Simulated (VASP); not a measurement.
# ScAsS (P-6m2) in VASP: single point with PBE

Aim: the single point of ScAsS with PBE.

Program: VASP 6.6.1. These are calculated values, not measurements. Logs are shortened: lines on timing, memory, paths and dates and some standing lists are left out, and cuts for length are marked.

## Step 1: The cell of the first run

Symmetry: P-6m2, No. 187, hexagonal system. The conventional cell has a = 4.303 Å, b = 4.303 Å, c = 4.308 Å, α = 90.00°, β = 90.00°, γ = 120.00°. Within 4.4 Å of Sc (site symmetry -6m2) lie 6 S at 3.29 Å and 6 As at 3.29 Å and 8 Sc at 4.30 to 4.31 Å. As (site symmetry -6m2) has 3 S at 2.48 Å and 6 Sc at 3.29 Å within 3.3 Å. S (site symmetry -6m2) has 3 As at 2.48 Å and 6 Sc at 3.29 Å within 3.3 Å.

The cell was generated, and may not be a known phase.

## Step 2: Single point, PBE

INCAR reads:

```
SYSTEM = ScAsS
PREC     = Accurate       ! precision mode
ENCUT    = 500            ! plane-wave cutoff, eV
EDIFF    = 1E-6           ! SCF threshold, eV
ISMEAR   = 0              ! smearing method
SIGMA    = 0.1            ! smearing width, eV
LREAL    = .FALSE.        ! projectors in reciprocal space
LASPH    = .TRUE.         ! aspherical terms in the spheres
NELM     = 120            ! most SCF steps
ALGO     = Normal         ! electronic algorithm
ISIF     = 2              ! what is computed and relaxed
LWAVE    = .FALSE.        ! write WAVECAR
LCHARG   = .FALSE.        ! write CHGCAR
GGA      = PE             ! functional
NBANDS   = 18             ! bands
GGA_COMPAT= .FALSE.
```

KPOINTS reads:

```
Automatic mesh
0
G
  6 6 4
  0 0 0
```

POSCAR reads:

```
ScAsS
1.0
    4.3034296100      0.0000000000      0.0000000000
   -2.1517148100      3.7268793700      0.0000000000
    0.0000000000      0.0000000000      4.3077906600
Sc As S
1 1 1
Direct
    0.6666666700      0.3333333300      0.0000000000
    0.0000000000      0.0000000000      0.5000000000
    0.3333333300      0.6666666700      0.5000000000
```

Potentials or basis: VASP PAW PBE potentials, release 64 (Sc_sv, As, S).

Launch:

```bash
$ cat potpaw_PBE.64/Sc_sv/POTCAR potpaw_PBE.64/As/POTCAR potpaw_PBE.64/S/POTCAR > POTCAR
$ mpirun -np 1 vasp_std > vasp.out
```

OUTCAR:

```text
SYSTEM = ScAsS
   PREC = Accurate
   ENCUT = 500
   EDIFF = 1E-6
   ISMEAR = 0
   LREAL = .FALSE.
   LASPH = .TRUE.
   NELM = 120
   ISIF = 2
   GGA = PE

 ion  position               nearest neighbor table
   1  0.667  0.333  0.000-
   2  0.000  0.000  0.500-   3 2.48   3 2.48   3 2.48
   3  0.333  0.667  0.500-   2 2.48   2 2.48   2 2.48

  LATTYP: Found a hexagonal cell.
 ALAT       =     4.3034296100
 C/A-ratio  =     1.0010133894

  Lattice vectors:

 A1 = (   4.3034296100,   0.0000000000,   0.0000000000)
 A2 = (  -2.1517148100,   3.7268793700,   0.0000000000)
 A3 = (   0.0000000000,   0.0000000000,   4.3077906600)

Analysis of symmetry for initial positions (statically):
=====================================================================
 Subroutine PRICEL returns:
 Original cell was already a primitive cell.

 Routine SETGRP: Setting up the symmetry group for a
 hexagonal supercell.

 Subroutine GETGRP returns: Found 12 space group operations
 (whereof 12 operations were pure point group operations)
 out of a pool of 24 trial point group operations.

The static configuration has the point symmetry D_3h.

Analysis of symmetry for dynamics (positions and initial velocities):
=====================================================================
 Subroutine PRICEL returns:
 Original cell was already a primitive cell.

 Routine SETGRP: Setting up the symmetry group for a
 hexagonal supercell.

 Subroutine GETGRP returns: Found 12 space group operations
 (whereof 12 operations were pure point group operations)
 out of a pool of 24 trial point group operations.

The dynamic configuration has the point symmetry D_3h.

 Subroutine INISYM returns: Found 12 space group operations
 (whereof 12 operations are pure point group operations),
 and found     1 'primitive' translations

----------------------------------------------------------------------------------------

                                     Primitive cell

  volume of cell :      69.0899

  direct lattice vectors                    reciprocal lattice vectors
     4.303429610  0.000000000  0.000000000     0.232372803  0.134160500  0.000000000
    -2.151714810  3.726879370  0.000000000     0.000000000  0.268321000  0.000000000
     0.000000000  0.000000000  4.307790660     0.000000000  0.000000000  0.232137557

  length of vectors
     4.303429610  4.303429616  4.307790660     0.268321001  0.268321000  0.232137557

  position of ions in fractional coordinates (direct lattice)
     0.666666670  0.333333330  0.000000000
     0.000000000  0.000000000  0.500000000
     0.333333330  0.666666670  0.500000000

  ion indices of the primitive-cell ions
   primitive index   ion index
                 1           1
                 2           2
                 3           3

----------------------------------------------------------------------------------------

 KPOINTS: Automatic mesh

Automatic generation of k-mesh.
 Grid dimensions read from file:
 generate k-points for:    6    6    4

 Generating k-lattice:

  Cartesian coordinates                     Fractional coordinates (reciprocal lattice)
     0.038728800  0.022360083  0.000000000     0.166666667 -0.000000000  0.000000000
     0.000000000  0.044720167  0.000000000     0.000000000  0.166666667  0.000000000
     0.000000000  0.000000000  0.058034389     0.000000000  0.000000000  0.250000000

  Length of vectors
     0.044720167  0.044720167  0.058034389

  Shift w.r.t. Gamma in fractional coordinates (k-lattice)
     0.000000000  0.000000000  0.000000000

 Subroutine IBZKPT returns following result:
 ===========================================

 Found     21 irreducible k-points:

 Following reciprocal coordinates:
            Coordinates               Weight
  0.000000  0.000000  0.000000      1.000000
  0.166667 -0.000000  0.000000      6.000000
  0.333333 -0.000000  0.000000      6.000000
  0.500000  0.000000  0.000000      3.000000
  0.166667  0.166667  0.000000      6.000000
  0.333333  0.166667  0.000000     12.000000
[... 13 lines left out ...]
  0.333333  0.166667  0.500000     12.000000
  0.333333  0.333333  0.500000      2.000000
   k-points           NKPTS =     21   k-points in BZ     NKDIM =     21   number of bands    NBANDS=     18
   number of dos      NEDOS =    301   number of ions     NIONS =      3
   total plane-waves  NPLWV =  32768
   dimension x,y,z NGX =    32 NGY =   32 NGZ =   32
   dimension x,y,z NGXF=    64 NGYF=   64 NGZF=   64
   ions per type =               1   1   1
   NGX,Y,Z   is equivalent  to a cutoff of  12.36, 12.36, 12.35 a.u.
   NGXF,Y,Z  is equivalent  to a cutoff of  24.72, 24.72, 24.70 a.u.
 SYSTEM =  ScAsS
   PREC   = accura    normal or accurate (medium, high low for compatibility)
   ISTART =      0    job   : 0-new  1-cont  2-samecut
   ICHARG =      2    charge: 1-file 2-atom 10-const
   ISPIN  =      1    spin polarized calculation?
   LNONCOLLINEAR =      F non collinear calculations
   LSORBIT =      F    spin-orbit coupling
   LASPH  =      T    aspherical Exc in radial PAW
   ENCUT  =  500.0 eV  36.75 Ry    6.06 a.u.   7.85  7.85  7.85*2*pi/ulx,y,z
   NELM   =    120;   NELMIN=  2; NELMDL= -5     # of ELM steps
   EDIFF  = 0.1E-05   stopping-criterion for ELM
   LREAL  =      F    real-space projection
[... 7 lines left out ...]
   TEBEG  =    0.0;   TEEND  =   0.0 temperature during run
   PSTRESS=    0.0 pullay stress
   NELECT =      22.0000    total number of electrons
   NUPDOWN=      -1.0000    fix difference up-down
   EMIN   =  10.00;   EMAX   =-10.00  energy-range for DOS
   EFERMI =   0.00;   METHOD = LEGACY
   ISMEAR =     0;   SIGMA  =   0.10  broadening in eV -4-tet -1-fermi 0-gaus
   EFERMI_NEDOS =   21; number of points for ismear=-14 and -15
   IALGO  =     38    algorithm
   IMIX   =      4    mixing-type and parameters
     AMIX     =   0.40;   BMIX     =  1.00
     AMIX_MAG =   1.60;   BMIX_MAG =  1.00
  volume/ion in A,a.u.               =      23.03       155.41
  Fermi-wavevector in a.u.,A,eV,Ry     =   1.117920  2.112563 17.003824  1.249746
  Thomas-Fermi vector in A             =   2.254547
   LORBIT       =      0    0 simple, 1 ext, 2 COOP (PROOUT), +10 PAW based schemes
   GGA     = PE    functional components
   LHFCALC =     F    Hartree Fock is set to
   AEXX    =    0.0000 exact exchange contribution
   IVDW    =     0    specifies the selected vdW correction
   LEPSILON=     F    determine dielectric tensor
   LRPA    =     F    only Hartree local field effects (RPA)
 non-spin polarized calculation
 Gauss-broadening in eV      SIGMA  =   0.10
  energy-cutoff  :      500.00
  volume of cell :       69.09
 maximum number of plane-waves:      1792
 NGX is ok and might be reduce to    32

 number of electron      22.0000003 magnetization

 Free energy of the ion-electron system (eV)
  ---------------------------------------------------
  ext. energy  EPLUGINS =         0.00000000
  ---------------------------------------------------
  free energy    TOTEN  =       -15.10900379 eV

  energy without entropy =      -15.09779877  energy(sigma->0) =      -15.10340128

 E-fermi :   5.2156     XC(G=0):  -9.6454

 val. band max:        5.1909837162   @ k =   0.3333  -0.0000   0.2500
 cond. band min:       5.2511810641   @ k =   0.0000   0.0000   0.5000
 fundamental gap:      0.0601973479
 Fermi energy:         5.2156017574

 k-point     1 :       0.0000    0.0000    0.0000
  band No.  band energies     occupation
      1     -45.9874      2.00000
      2     -24.6004      2.00000
      3     -24.6004      2.00000
      4     -24.5156      2.00000
      5     -10.1686      2.00000
      6      -3.1438      2.00000
[... 10 lines left out ...]
     17       6.1049      0.00000
     18       6.1556      0.00000

 k-point     2 :       0.1667   -0.0000    0.0000
  band No.  band energies     occupation
      1     -45.9872      2.00000
      2     -24.6041      2.00000
      3     -24.6013      2.00000
      4     -24.5151      2.00000
      5      -9.9662      2.00000
      6      -4.1349      2.00000
[... 10 lines left out ...]
     17       6.4610      0.00000
     18       7.0335      0.00000

 k-point     3 :       0.3333   -0.0000    0.0000
  band No.  band energies     occupation
      1     -45.9869      2.00000
      2     -24.6115      2.00000
      3     -24.6031      2.00000
      4     -24.5141      2.00000
      5      -9.4417      2.00000
      6      -5.6043      2.00000
[... 10 lines left out ...]
     17       7.6682      0.00000
     18       7.7427      0.00000

 k-point     4 :       0.5000    0.0000    0.0000
  band No.  band energies     occupation
      1     -45.9867      2.00000
      2     -24.6152      2.00000
      3     -24.6040      2.00000
      4     -24.5135      2.00000
      5      -9.0533      2.00000
      6      -6.3420      2.00000
[... 312 lines left out ...]
      4     -24.5252      2.00000
      5      -9.4602      2.00000
      6      -5.0456      2.00000
[... 10 lines left out ...]
     17       7.9414      0.00000
     18       8.3368      0.00000

 k-point    20 :       0.3333    0.1667    0.5000
  band No.  band energies     occupation
      1     -45.9863      2.00000
      2     -24.6116      2.00000
      3     -24.6047      2.00000
      4     -24.5240      2.00000
      5      -8.9830      2.00000
      6      -6.0862      2.00000
[... 10 lines left out ...]
     17       6.8878      0.00000
     18       9.0898      0.00000

 k-point    21 :       0.3333    0.3333    0.5000
  band No.  band energies     occupation
      1     -45.9862      2.00000
      2     -24.6094      2.00000
      3     -24.6091      2.00000
      4     -24.5235      2.00000
      5      -8.7597      2.00000
      6      -6.4424      2.00000
[... 10 lines left out ...]
     17       7.4706      0.00000
     18       8.3004      0.00000

------------------------ aborting loop because EDIFF is reached ----------------------------------------

  FORCE on cell =-STRESS in cart. coord.  units (eV):
  Direction    XX          YY          ZZ          XY          YZ          ZX
  --------------------------------------------------------------------------------------
  -------------------------------------------------------------------------------------
  Total        0.6737700      0.6737701     -7.7062652     -0.0000000      0.0000000      0.0000000
  in kB       15.6245549     15.6245549   -178.7063168     -0.0000000      0.0000000      0.0000000
  external PRESSURE =     -49.1524023 kB  Pullay stress =       0.0000000 kB

 VOLUME and BASIS-vectors are now :
 -----------------------------------------------------------------------------
  energy-cutoff  :      500.00
  volume of cell :       69.09
      direct lattice vectors                 reciprocal lattice vectors
     4.303429610  0.000000000  0.000000000     0.232372803  0.134160500  0.000000000
    -2.151714810  3.726879370  0.000000000     0.000000000  0.268321000  0.000000000
     0.000000000  0.000000000  4.307790660     0.000000000  0.000000000  0.232137557

 POSITION                                       TOTAL-FORCE (eV/Angst)
 -----------------------------------------------------------------------------------
      2.15171      1.24229      0.00000         0.000000     -0.000000      0.000000
      0.00000      0.00000      2.15390        -0.000000      0.000000      0.000000
     -0.00000      2.48459      2.15390         0.000000     -0.000000      0.000000
 -----------------------------------------------------------------------------------
    total drift:                               -0.000014      0.000008      0.000000

  FREE ENERGIE OF THE ION-ELECTRON SYSTEM (eV)
  ---------------------------------------------------
  free  energy   TOTEN  =       -15.1090037910 eV

  energy  without entropy=      -15.0977987700  energy(sigma->0) =      -15.10340128
```

Wall time 23 s (1 thread of Intel Xeon 8481C, shared host); peak memory 0.19 GiB.

Results:

| Property | Result |
| --- | --- |
| Free energy | -15.1090 eV |
| Pressure | -4.9 GPa |
| Band gap on the k mesh | zero (bands 11 and 12 overlap by 1.56 eV) |

Stress tensor (GPa, compression positive):
```
  1.56   0.00   0.00
  0.00   1.56   0.00
  0.00   0.00 -17.87
```

Levels at points of the mesh, in eV from the Fermi level:
```csv
k point,band 8,band 9,band 10,band 11,band 12,band 13,band 14,band 15
"(0.00, 0.00, 0.00)",-5.23,-4.56,-1.22,-0.59,-0.59,0.60,0.68,0.68
"(0.50, 0.00, 0.00)",-4.23,-3.90,-1.40,-0.05,0.42,0.69,0.75,1.75
"(0.00, 0.00, 0.50)",-5.01,-5.01,-1.45,-1.45,-0.41,0.04,0.04,0.85
"(0.50, 0.00, 0.50)",-4.88,-3.66,-3.56,0.80,0.97,1.02,1.09,1.30
```

Caveat: the k points lie up to 0.36 Å⁻¹ apart, too coarse for converged energies and pressures of a metal.

The gap in the log of VASP goes by the Fermi energy; the results here count the filled bands.